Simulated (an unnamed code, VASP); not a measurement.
# One calculation of MoRu2, two programs

```
CELL_PARAMETERS angstrom
4.56096 0.00000 0.00000
-2.28048 3.94991 0.00000
0.00000 0.00000 4.96591
ATOMIC_POSITIONS crystal
Mo 0.66667 0.33333 0.00000
Mo 0.33333 0.66667 0.00000
Ru 0.00000 0.00000 0.00000
Ru 0.00000 0.33333 0.50000
Ru 0.66667 0.66667 0.50000
Ru 0.33333 0.00000 0.50000
```

Alike in both runs: task relaxation of cell and atoms; functional PBE; k mesh 12 × 12 × 8; occupations gaussian, width 0.1 eV; no spin polarisation.

|  | VASP | unnamed code |
| --- | --- | --- |
| version | VASP 6.6.1 | unnamed code |
| potentials or method | VASP PAW PBE potentials, release 64 (Mo_sv, Ru_pv) | scalar-relativistic, plane waves, PAW |
| plane-wave cutoff (eV) | 600 | 420 |
| valence electrons in the cell | 84 | 92 |

```csv
,VASP,unnamed code,unnamed code less VASP
"gap on the k mesh at the Fermi level, each at its own relaxed structure (eV)",none,none,-
relaxed volume (Å³/atom),14.44,14.43,-0.009
relaxed length of the cell vector where the two differ most in proportion (Å),4.376,4.374,-0.0019
```

A gap of «none» marks a metal or a gap that the smearing closes. VASP's potentials hold 84 valence electrons a cell and the unnamed code's 92, so a difference there can come from the potentials and not from the codes.

Cost of the runs:

|  | VASP | unnamed code |
| --- | --- | --- |
| wall time | not given | 13 min |
| run on | 1 core | 1 thread |
| processor | virtual AMD Turin | Intel Xeon at 2.5 GHz (Skylake/Cascade Lake) |
| launch command | `mpirun -np 1 vasp_std > vasp.out` | `dft run input.yaml --threads 1 --pin off --max-ram 2560MiB --backend cpu --events-out ev --progress --plain --runs-dir out` |

Each time is that of a single run on a shared host, so it is rough. The unnamed code's time covers its whole relaxation, of 8 steps. The unnamed code was a development build. These times show the scale of the cost.
